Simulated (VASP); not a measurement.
# WS2 (v_n3.pb) in VASP: single point with PBEsol+D3(BJ)

Aim: the single point of WS2 (v_n3.pb) with PBEsol+D3(BJ).

All numbers are computed with VASP 6.6.1; they aren't measurements. Logs are shortened: lines on timing, memory, paths and dates and some standing lists are left out, and cuts for length are marked.

## (1) The cell of the first run

The cell holds a slab with vacuum, 3 atoms: a = 3.124 Å, b = 3.124 Å, c = 25.070 Å, α = 90.00°, β = 90.00°, γ = 120.00°.

## (2) Single point, PBEsol+D3(BJ)

The input, INCAR:

```
PREC = Accurate
ENCUT = 400
EDIFF = 1E-6
ISMEAR = 0
SIGMA = 0.04
LREAL = F
LASPH = T
NELM = 120
ALGO = Normal
ISIF = 2
LWAVE = F
LCHARG = T
LDIPOL = T
IDIPOL = 3
DIPOL = 0.5 0.5 0.649
GGA = PS
IVDW = 12
LELF = T
LVHAR = T
LVACPOTAV = T
NBANDS = 20
GGA_COMPAT = F
NELMDL = -8
```

The input, KPOINTS:

```
regular mesh
0
Gamma
  12 12 1
```

The input, POSCAR:

```
WS2
1.0
    3.1238469475      0.0000000000      0.0000000000
   -1.5619234738      2.7053308140      0.0000000000
    0.0000000000      0.0000000000     25.0698156263
S W
2 1
Direct
    0.3333333333      0.6666666667      0.5853088341
    0.3333333333      0.6666666667      0.7119405392
    1.0000000000      0.0000000000      0.6494294890
```

Potentials or basis: VASP PAW PBE potentials, release 64 (S, W_sv).

Launch:

```
cat potpaw_PBE.64/S/POTCAR potpaw_PBE.64/W_sv/POTCAR > POTCAR
mpirun -np 1 vasp_std > vasp.out
```

OUTCAR:

```text
PREC = Accurate
   ENCUT = 400
   EDIFF = 1E-6
   ISMEAR = 0
   LREAL = F
   LASPH = T
   NELM = 120
   ISIF = 2
   GGA = PS
   IVDW = 12
   NELMDL = -8
 IVDW          = 12

 ion  position               nearest neighbor table
   1  0.333  0.667  0.585-   3 2.42   3 2.42   3 2.42
   2  0.333  0.667  0.712-   3 2.39   3 2.39   3 2.39
   3  0.000  0.000  0.649-   2 2.39   2 2.39   2 2.39   1 2.42   1 2.42   1 2.42

  LATTYP: Found a hexagonal cell.
 ALAT       =     3.1238469475
 C/A-ratio  =     8.0253021507

  Lattice vectors:

 A1 = (   3.1238469475,   0.0000000000,   0.0000000000)
 A2 = (  -1.5619234738,   2.7053308140,   0.0000000000)
 A3 = (   0.0000000000,   0.0000000000,  25.0698156263)

Analysis of symmetry for initial positions (statically):
=====================================================================
 Subroutine PRICEL returns:
 Original cell was already a primitive cell.

 Routine SETGRP: Setting up the symmetry group for a
 hexagonal supercell.

 Subroutine GETGRP returns: Found  6 space group operations
 (whereof  6 operations were pure point group operations)
 out of a pool of 24 trial point group operations.

The static configuration has the point symmetry C_3v.

Analysis of symmetry for dynamics (positions and initial velocities):
=====================================================================
 Subroutine PRICEL returns:
 Original cell was already a primitive cell.

 Routine SETGRP: Setting up the symmetry group for a
 hexagonal supercell.

 Subroutine GETGRP returns: Found  6 space group operations
 (whereof  6 operations were pure point group operations)
 out of a pool of 24 trial point group operations.

The dynamic configuration has the point symmetry C_3v.

 Subroutine INISYM returns: Found  6 space group operations
 (whereof  6 operations are pure point group operations),
 and found     1 'primitive' translations

----------------------------------------------------------------------------------------

                                     Primitive cell

  volume of cell :     211.8660

[... 80 lines left out ...]
   LSORBIT =      F    spin-orbit coupling
   LASPH  =      T    aspherical Exc in radial PAW
   ENCUT  =  400.0 eV  29.40 Ry    5.42 a.u.   5.09  5.09 40.88*2*pi/ulx,y,z
   NELM   =    120;   NELMIN=  2; NELMDL= -8     # of ELM steps
   EDIFF  = 0.1E-05   stopping-criterion for ELM
   LREAL  =      F    real-space projection
   EDIFFG = 0.1E-04   stopping-criterion for IOM
   NSW    =      0    number of steps for IOM
   IBRION =     -1    ionic relax: 0-MD 1-quasi-New 2-CG
   NFREE  =      0    steps in history (QN), initial steepest desc. (CG)
   ISIF   =      2    stress and relaxation
   ISYM   =      2    0-nonsym 1-usesym 2-fastsym
   POTIM  = 0.5000    time-step for ionic-motion
   TEBEG  =    0.0;   TEEND  =   0.0 temperature during run
   PSTRESS=    0.0 pullay stress
   NELECT =      26.0000    total number of electrons
   NUPDOWN=      -1.0000    fix difference up-down
   EMIN   =  10.00;   EMAX   =-10.00  energy-range for DOS
   EFERMI =   0.00;   METHOD = LEGACY
   ISMEAR =     0;   SIGMA  =   0.04  broadening in eV -4-tet -1-fermi 0-gaus
   EFERMI_NEDOS =   21; number of points for ismear=-14 and -15
   IALGO  =     38    algorithm
   IMIX   =      4    mixing-type and parameters
     AMIX     =   0.40;   BMIX     =  1.00
     AMIX_MAG =   1.60;   BMIX_MAG =  1.00
  volume/ion in A,a.u.               =      70.62       476.58
  Fermi-wavevector in a.u.,A,eV,Ry     =   0.813540  1.537367  9.004977  0.661847
  Thomas-Fermi vector in A             =   1.923284
   LORBIT       =      0    0 simple, 1 ext, 2 COOP (PROOUT), +10 PAW based schemes
   GGA     = PS    functional components
   LHFCALC =     F    Hartree Fock is set to
   AEXX    =    0.0000 exact exchange contribution
   IVDW    =    12    specifies the selected vdW correction
   LEPSILON=     F    determine dielectric tensor
   LRPA    =     F    only Hartree local field effects (RPA)
 non-spin polarized calculation
 Gauss-broadening in eV      SIGMA  =   0.04
  energy-cutoff  :      400.00
  volume of cell :      211.87
 maximum number of plane-waves:      3875
   NGX = 11   NGY = 11   NGZ = 81

 dipolmoment           0.000000      0.000000     -0.001178 electrons x Angstroem

 number of electron      26.0000002 magnetization

 dipolmoment           0.000000      0.000000      0.001004 electrons x Angstroem

 Free energy of the ion-electron system (eV)
  ---------------------------------------------------
  ext. energy  EPLUGINS =         0.00000000
  ---------------------------------------------------
  free energy    TOTEN  =       -25.23293079 eV

  energy without entropy =      -25.23293079  energy(sigma->0) =      -25.23293079

 E-fermi :  -2.3750     XC(G=0):  -3.1628

 val. band max:       -2.5406077236   @ k =   0.3333   0.3333   0.0000
 cond. band min:      -0.6142626788   @ k =   0.1667   0.1667   0.0000
 fundamental gap:      1.9263450448
 Fermi energy:        -2.3749689883

 k-point     1 :       0.0000    0.0000    0.0000
  band No.  band energies     occupation
      1     -76.4446      2.00000
      2     -40.7339      2.00000
      3     -40.5094      2.00000
      4     -40.5094      2.00000
      5     -17.4626      2.00000
      6     -15.8264      2.00000
[... 426 lines left out ...]
     19       4.7208      0.00000
     20       6.8187      0.00000

------------------------ aborting loop because EDIFF is reached ----------------------------------------

 Edisp (eV)   -0.75517

 E8    (eV) :    -0.5090

  FORCE on cell =-STRESS in cart. coord.  units (eV):
  Direction    XX          YY          ZZ          XY          YZ          ZX
  --------------------------------------------------------------------------------------
  -------------------------------------------------------------------------------------
  Total      -0.29964    -0.29964    -0.90755     0.00000     0.00000     0.00000
  in kB      -2.26595    -2.26595    -6.86310     0.00000     0.00000     0.00000
  external pressure =       -3.80 kB  Pullay stress =        0.00 kB

 VOLUME and BASIS-vectors are now :
 -----------------------------------------------------------------------------
  energy-cutoff  :      400.00
  volume of cell :      211.87
      direct lattice vectors                 reciprocal lattice vectors
     3.123846948  0.000000000  0.000000000     0.320118116  0.184820281  0.000000000
    -1.561923474  2.705330814  0.000000000     0.000000000  0.369640561  0.000000000
     0.000000000  0.000000000 25.069815626     0.000000000  0.000000000  0.039888606

 POSITION                                       TOTAL-FORCE (eV/Angst)
 -----------------------------------------------------------------------------------
     -0.00000      1.80355     14.67358         0.000000      0.000000      0.607000
     -0.00000      1.80355     17.84822        -0.000000      0.000000      0.061072
      0.00000      0.00000     16.28108         0.000000     -0.000000     -0.668071
 -----------------------------------------------------------------------------------
    total drift:                               -0.000000      0.000000      0.000569

  FREE ENERGIE OF THE ION-ELECTRON SYSTEM (eV)
  ---------------------------------------------------
  free  energy   TOTEN  =       -25.9880977554 eV

  energy  without entropy=      -25.9880977553  energy(sigma->0) =      -25.98809776

 vacuum level on the upper side and lower side of the slab         3.128         3.107
```

OSZICAR:

```text
N       E                     dE             d eps       ncg     rms          rms(c)
DAV:   1     0.159834259577E+03    0.15983E+03   -0.12248E+04   920   0.837E+02
DAV:   2    -0.124069773497E+02   -0.17224E+03   -0.16799E+03  1044   0.218E+02
DAV:   3    -0.263062651158E+02   -0.13899E+02   -0.13825E+02  1072   0.619E+01
[... 17 lines left out ...]
DAV:  21    -0.252328847886E+02   -0.31553E-04   -0.21437E-06   860   0.416E-03    0.223E-03
DAV:  22    -0.252329137779E+02   -0.28989E-04   -0.77565E-07   812   0.277E-03    0.142E-03
DAV:  23    -0.252329238481E+02   -0.10070E-04   -0.21051E-07   752   0.130E-03    0.548E-04
DAV:  24    -0.252329300026E+02   -0.61545E-05   -0.22219E-07   704   0.118E-03    0.438E-04
DAV:  25    -0.252329307860E+02   -0.78343E-06   -0.99885E-09   604   0.347E-04
   1 F= -.25988098E+02 E0= -.25988098E+02  d E =-.111953E-10
```

stdout:

```text
POSCAR found type information on POSCAR S W
 POSCAR found :  2 types and       3 ions
 scaLAPACK will be used
 -----------------------------------------------------------------------------
|                                                                             |
[... 23 lines left out ...]
|     field-free region was found. Please increase the size of  your cell     |
|     in the dimension of the dipole correction to obtain accurate            |
|     workfunction values.                                                    |
|                                                                             |
 -----------------------------------------------------------------------------
```

It took 80 s on 1 thread of Intel Xeon 6975P-C, shared host; peak memory 0.26 GiB.

Results:

```
Free energy                : -25.9881 eV
Largest force              : 0.668 eV/Å
Band gap on the k mesh     : 1.93 eV, indirect (least direct gap 2.08 eV)
Dispersion energy per atom : -0.252 eV
```

Forces in eV/Å, atoms in the order of the input:
```
S    0.000  0.000  0.607
S    0.000  0.000  0.061
W    0.000  0.000 -0.668
```

Levels at points of the mesh, in eV from the valence-band top:
| k point | band 9 | band 10 | band 11 | band 12 | band 13 | band 14 | band 15 | band 16 | band 17 | band 18 |
| --- | --- | --- | --- | --- | --- | --- | --- | --- | --- | --- |
| (0.00, 0.00, 0.00) | -2.75 | -2.33 | -1.45 | -1.45 | -0.28 | 3.00 | 3.00 | 3.18 | 3.18 | 5.13 |
| (0.50, 0.00, 0.00) | -4.54 | -3.37 | -2.30 | -1.10 | -1.00 | 3.12 | 3.44 | 4.05 | 4.82 | 5.25 |

Caveat: the PAW data sets were made with another functional, which shifts forces and pressure a little; spin-orbit coupling is left out, which moves the levels of the heavy elements.
